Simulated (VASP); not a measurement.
# Mg2CdO3 (Immm) in VASP: single point with PBE

Aim: the single point of Mg2CdO3 with PBE.

Program: VASP 6.6.1. These are calculated values, not measurements. Logs are shortened: lines on timing, memory, paths and dates and some standing lists are left out, and cuts for length are marked.

## Step 1: The cell of the first run

Symmetry: Immm, No. 71, orthorhombic system. Conventional cell: a = 3.045 Å, b = 4.071 Å, c = 12.206 Å, α = 90.00°, β = 90.00°, γ = 90.00°. Within 2.6 Å of Mg (site symmetry mm2) lie 7 O at 1.94 to 2.55 Å. Cd (site symmetry mmm) has 4 O at 2.04 to 2.17 Å within 2.7 Å. O (site symmetry mm2) has 5 Mg at 1.94 to 2.55 Å and 1 Cd at 2.17 Å within 2.6 Å. O (site symmetry mmm) has 2 Cd at 2.04 Å and 4 Mg at 2.50 Å within 2.7 Å.

The cell was generated, and may not be a known phase.

## Step 2: Single point, PBE

Input file INCAR:

```
SYSTEM = Mg2CdO3
PREC = Accurate
ENCUT = 600
EDIFF = 1E-6
ISMEAR = 0
SIGMA = 0.15
LREAL = .False.
LASPH = .True.
NELM = 120
ALGO = Normal
ISIF = 2
LWAVE = .False.
LCHARG = .False.
GGA = PE
NBANDS = 26
GGA_COMPAT = .False.
```

Input file KPOINTS:

```
Automatic mesh
0
Gamma
  5 5 5
  0 0 0
```

Input file POSCAR:

```
Mg2CdO3
1.0
   -1.5222567400      2.0353562390      6.1028182491
    1.5222567400     -2.0353562390      6.1028182491
    1.5222567400      2.0353562390     -6.1028182491
Mg Cd O
2 1 3
Direct
    0.6628096848      0.6628096848      0.0000000000
    0.3371903152      0.3371903152      0.0000000000
    0.0000000000      0.0000000000      0.0000000000
    0.8219192922      0.8219192922      0.0000000000
    0.1780807078      0.1780807078      0.0000000000
    0.5000000000      0.0000000000      0.5000000000
```

Potentials or basis: VASP PAW PBE potentials, release 64 (Mg, Cd, O).

On the command line:

```console
cat potpaw_PBE.64/Mg/POTCAR potpaw_PBE.64/Cd/POTCAR potpaw_PBE.64/O/POTCAR > POTCAR
mpirun -np 1 vasp_std > vasp.out
```

OUTCAR:

```text
SYSTEM = Mg2CdO3
   PREC = Accurate
   ENCUT = 600
   EDIFF = 1E-6
   ISMEAR = 0
   LREAL = .False.
   LASPH = .True.
   NELM = 120
   ISIF = 2
   GGA = PE

 ion  position               nearest neighbor table
   1  0.663  0.663  0.000-   4 1.94   6 2.50   6 2.50   5 2.55   5 2.55   5 2.55   5 2.55   3 3.23
                             3 3.23   3 3.23   3 3.23   2 3.32   2 3.32   2 3.32   2 3.32
   2  0.337  0.337  0.000-   5 1.94   6 2.50   6 2.50   4 2.55   4 2.55   4 2.55   4 2.55   3 3.23
                             3 3.23   3 3.23   3 3.23   1 3.32   1 3.32   1 3.32   1 3.32
   3  0.000  0.000  0.000-   6 2.04   6 2.04   4 2.17   5 2.17   1 3.23   1 3.23   1 3.23   1 3.23
                             2 3.23   2 3.23   2 3.23   2 3.23
   4  0.822  0.822  0.000-   1 1.94   3 2.17   2 2.55   2 2.55   2 2.55   2 2.55
   5  0.178  0.178  0.000-   2 1.94   3 2.17   1 2.55   1 2.55   1 2.55   1 2.55
   6  0.500  0.000  0.500-   3 2.04   3 2.04   1 2.50   1 2.50   2 2.50   2 2.50

  LATTYP: Found a body centered orthorhombic cell.
 ALAT       =     3.0445134800
 B/A-ratio  =     1.3370650203
 C/A-ratio  =     4.0090597655

  Lattice vectors:

 A1 = (  -1.5222567400,   2.0353562390,   6.1028182491)
 A2 = (   1.5222567400,  -2.0353562390,   6.1028182491)
 A3 = (   1.5222567400,   2.0353562390,  -6.1028182491)

Analysis of symmetry for initial positions (statically):
=====================================================================
 Subroutine PRICEL returns:
 Original cell was already a primitive cell.

 Routine SETGRP: Setting up the symmetry group for a
 body centered orthorhombic supercell.

 Subroutine GETGRP returns: Found  8 space group operations
 (whereof  8 operations were pure point group operations)
 out of a pool of  8 trial point group operations.

The static configuration has the point symmetry D_2h.

Analysis of symmetry for dynamics (positions and initial velocities):
=====================================================================
 Subroutine PRICEL returns:
 Original cell was already a primitive cell.

 Routine SETGRP: Setting up the symmetry group for a
 body centered orthorhombic supercell.

 Subroutine GETGRP returns: Found  8 space group operations
 (whereof  8 operations were pure point group operations)
 out of a pool of  8 trial point group operations.

The dynamic configuration has the point symmetry D_2h.

 Subroutine INISYM returns: Found  8 space group operations
 (whereof  8 operations are pure point group operations),
 and found     1 'primitive' translations

----------------------------------------------------------------------------------------

                                     Primitive cell

  volume of cell :      75.6343

  direct lattice vectors                    reciprocal lattice vectors
    -1.522256740  2.035356239  6.102818249     0.000000000  0.245657242  0.081929361
     1.522256740 -2.035356239  6.102818249     0.328459705  0.000000000  0.081929361
     1.522256740  2.035356239 -6.102818249     0.328459705  0.245657242  0.000000000

  length of vectors
     6.610925138  6.610925138  6.610925138     0.258959265  0.338523556  0.410162478

  position of ions in fractional coordinates (direct lattice)
     0.662809685  0.662809685  0.000000000
     0.337190315  0.337190315  0.000000000
     0.000000000  0.000000000  0.000000000
     0.821919292  0.821919292  0.000000000
     0.178080708  0.178080708  0.000000000
     0.500000000  0.000000000  0.500000000

  ion indices of the primitive-cell ions
   primitive index   ion index
                 1           1
                 2           2
                 3           3
                 4           4
                 5           5
                 6           6

----------------------------------------------------------------------------------------

 KPOINTS: Automatic mesh

Automatic generation of k-mesh.
 Grid dimensions read from file:
 generate k-points for:    5    5    5

 Generating k-lattice:

  Cartesian coordinates                     Fractional coordinates (reciprocal lattice)
     0.000000000  0.049131448  0.016385872     0.200000000 -0.000000000  0.000000000
     0.065691941  0.000000000  0.016385872    -0.000000000  0.200000000  0.000000000
     0.065691941  0.049131448  0.000000000     0.000000000 -0.000000000  0.200000000

  Length of vectors
     0.051791853  0.067704711  0.082032496

  Shift w.r.t. Gamma in fractional coordinates (k-lattice)
     0.000000000  0.000000000  0.000000000

 Subroutine IBZKPT returns following result:
 ===========================================

 Found     27 irreducible k-points:

 Following reciprocal coordinates:
            Coordinates               Weight
  0.000000  0.000000  0.000000      1.000000
  0.200000  0.000000 -0.000000      4.000000
  0.400000  0.000000 -0.000000      4.000000
 -0.000000  0.200000  0.000000      4.000000
  0.200000  0.200000  0.000000      8.000000
  0.400000  0.200000 -0.000000      8.000000
[... 16 lines left out ...]
 -0.400000 -0.200000  0.200000      4.000000
 -0.200000 -0.200000  0.200000      2.000000
 [... further k-points ...]
   k-points           NKPTS =     27   k-points in BZ     NKDIM =     27   number of bands    NBANDS=     26
   number of dos      NEDOS =    301   number of ions     NIONS =      6
   total plane-waves  NPLWV = 157464
   dimension x,y,z NGX =    54 NGY =   54 NGZ =   54
   dimension x,y,z NGXF=   108 NGYF=  108 NGZF=  108
   ions per type =               2   1   3
   NGX,Y,Z   is equivalent  to a cutoff of  13.58, 13.58, 13.58 a.u.
   NGXF,Y,Z  is equivalent  to a cutoff of  27.16, 27.16, 27.16 a.u.
 SYSTEM =  Mg2CdO3
   PREC   = accura    normal or accurate (medium, high low for compatibility)
   ISTART =      0    job   : 0-new  1-cont  2-samecut
   ICHARG =      2    charge: 1-file 2-atom 10-const
   ISPIN  =      1    spin polarized calculation?
   LNONCOLLINEAR =      F non collinear calculations
   LSORBIT =      F    spin-orbit coupling
   LASPH  =      T    aspherical Exc in radial PAW
   ENCUT  =  600.0 eV  44.10 Ry    6.64 a.u.  13.20 13.20 13.20*2*pi/ulx,y,z
   NELM   =    120;   NELMIN=  2; NELMDL= -5     # of ELM steps
   EDIFF  = 0.1E-05   stopping-criterion for ELM
   LREAL  =      F    real-space projection
   EDIFFG = 0.1E-04   stopping-criterion for IOM
   NSW    =      0    number of steps for IOM
   IBRION =     -1    ionic relax: 0-MD 1-quasi-New 2-CG
   NFREE  =      0    steps in history (QN), initial steepest desc. (CG)
   ISIF   =      2    stress and relaxation
   ISYM   =      2    0-nonsym 1-usesym 2-fastsym
   POTIM  = 0.5000    time-step for ionic-motion
   TEBEG  =    0.0;   TEEND  =   0.0 temperature during run
   PSTRESS=    0.0 pullay stress
   NELECT =      34.0000    total number of electrons
   NUPDOWN=      -1.0000    fix difference up-down
   EMIN   =  10.00;   EMAX   =-10.00  energy-range for DOS
   EFERMI =   0.00;   METHOD = LEGACY
   ISMEAR =     0;   SIGMA  =   0.15  broadening in eV -4-tet -1-fermi 0-gaus
   EFERMI_NEDOS =   21; number of points for ismear=-14 and -15
   IALGO  =     38    algorithm
   IMIX   =      4    mixing-type and parameters
     AMIX     =   0.40;   BMIX     =  1.00
     AMIX_MAG =   1.60;   BMIX_MAG =  1.00
  volume/ion in A,a.u.               =      12.61        85.07
  Fermi-wavevector in a.u.,A,eV,Ry     =   1.254089  2.369884 21.398402  1.572738
  Thomas-Fermi vector in A             =   2.387910
   LORBIT       =      0    0 simple, 1 ext, 2 COOP (PROOUT), +10 PAW based schemes
   GGA     = PE    functional components
   LHFCALC =     F    Hartree Fock is set to
   AEXX    =    0.0000 exact exchange contribution
   IVDW    =     0    specifies the selected vdW correction
   LEPSILON=     F    determine dielectric tensor
   LRPA    =     F    only Hartree local field effects (RPA)
 non-spin polarized calculation
 Gauss-broadening in eV      SIGMA  =   0.15
  energy-cutoff  :      600.00
  volume of cell :       75.63
 maximum number of plane-waves:      2540
 NGX is ok and might be reduce to    54

 number of electron      34.0000001 magnetization

 Free energy of the ion-electron system (eV)
  ---------------------------------------------------
  ext. energy  EPLUGINS =         0.00000000
  ---------------------------------------------------
  free energy    TOTEN  =       -27.65500338 eV

  energy without entropy =      -27.65363246  energy(sigma->0) =      -27.65431792

 E-fermi :   2.8698     XC(G=0): -10.4240

 val. band max:        2.6470132351   @ k =   0.4000  -0.4000   0.2000
 cond. band min:       2.9599955518   @ k =   0.0000   0.0000   0.0000
 fundamental gap:      0.3129823167
 Fermi energy:         2.8697523743

 k-point     1 :       0.0000    0.0000    0.0000
  band No.  band energies     occupation
      1     -15.5144      2.00000
      2     -14.2452      2.00000
      3     -13.5792      2.00000
      4      -5.5896      2.00000
      5      -4.7014      2.00000
      6      -4.6081      2.00000
[... 18 lines left out ...]
     25      14.8892      0.00000
     26      14.9133      0.00000

 k-point     2 :       0.2000    0.0000   -0.0000
  band No.  band energies     occupation
      1     -15.3516      2.00000
      2     -14.1865      2.00000
      3     -13.6291      2.00000
      4      -5.6377      2.00000
      5      -4.9535      2.00000
      6      -4.8714      2.00000
[... 18 lines left out ...]
     25      14.2714      0.00000
     26      14.6897      0.00000

 k-point     3 :       0.4000    0.0000   -0.0000
  band No.  band energies     occupation
      1     -15.0520      2.00000
      2     -14.0394      2.00000
      3     -13.7784      2.00000
      4      -6.1476      2.00000
      5      -5.3873      2.00000
      6      -5.2383      2.00000
[... 572 lines left out ...]
 k-point    23 :      -0.4000   -0.2000    0.2000
  band No.  band energies     occupation
      1     -15.3374      2.00000
      2     -14.1528      2.00000
      3     -13.6943      2.00000
      4      -5.6291      2.00000
      5      -4.9426      2.00000
      6      -4.8370      2.00000
[... 18 lines left out ...]
     25      14.4369      0.00000
     26      15.2757      0.00000

 k-point    24 :      -0.2000   -0.2000    0.2000
  band No.  band energies     occupation
      1     -15.5042      2.00000
      2     -14.2320      2.00000
      3     -13.6149      2.00000
      4      -5.5804      2.00000
      5      -4.6946      2.00000
      6      -4.6081      2.00000
[... 18 lines left out ...]
     25      14.1353      0.00000
     26      14.7067      0.00000

 [... further k-points ...]

------------------------ aborting loop because EDIFF is reached ----------------------------------------

  FORCE on cell =-STRESS in cart. coord.  units (eV):
  Direction    XX          YY          ZZ          XY          YZ          ZX
  --------------------------------------------------------------------------------------
  -------------------------------------------------------------------------------------
  Total       -0.0480712      0.7474224      0.1937557     -0.0000000      0.0000000      0.0000000
  in kB       -1.0183021     15.8328068      4.1043677     -0.0000000      0.0000000      0.0000000
  external PRESSURE =       6.3062908 kB  Pullay stress =       0.0000000 kB

 VOLUME and BASIS-vectors are now :
 -----------------------------------------------------------------------------
  energy-cutoff  :      600.00
  volume of cell :       75.63
      direct lattice vectors                 reciprocal lattice vectors
    -1.522256740  2.035356239  6.102818249     0.000000000  0.245657242  0.081929361
     1.522256740 -2.035356239  6.102818249     0.328459705  0.000000000  0.081929361
     1.522256740  2.035356239 -6.102818249     0.328459705  0.245657242  0.000000000

 POSITION                                       TOTAL-FORCE (eV/Angst)
 -----------------------------------------------------------------------------------
      0.00000      0.00000      8.09001        -0.000000     -0.000000     -0.030473
      0.00000      0.00000      4.11562         0.000000      0.000000      0.030473
      0.00000      0.00000      0.00000        -0.000000     -0.000000      0.000000
      0.00000      0.00000     10.03205        -0.000000     -0.000000     -0.136553
      0.00000      0.00000      2.17359         0.000000      0.000000      0.136553
      0.00000      2.03536      0.00000        -0.000000     -0.000000      0.000000
 -----------------------------------------------------------------------------------
    total drift:                               -0.000000     -0.000000     -0.000000

  FREE ENERGIE OF THE ION-ELECTRON SYSTEM (eV)
  ---------------------------------------------------
  free  energy   TOTEN  =       -27.6550033752 eV

  energy  without entropy=      -27.6536324625  energy(sigma->0) =      -27.65431792
```

Run time: 3.6 min. Hardware: 1 thread of Intel Xeon 8481C, shared host; peak memory 0.39 GiB.

Results:

```yaml
Free_energy: -27.6550 eV
Pressure: 0.6 GPa
Largest_force: 0.137 eV/Å
Band_gap_on_the_k_mesh: 0.31 eV (least direct gap 0.59 eV)
```

Forces on the atoms (eV/Å):
```
Mg   0.000  0.000 -0.030
Mg   0.000  0.000  0.030
Cd   0.000  0.000  0.000
O    0.000  0.000 -0.137
O    0.000  0.000  0.137
O    0.000  0.000  0.000
```

Caveat: the k points lie up to 0.43 Å⁻¹ apart; semilocal functionals underestimate gaps, and a narrow one can read as zero. A k mesh can miss the band edges.
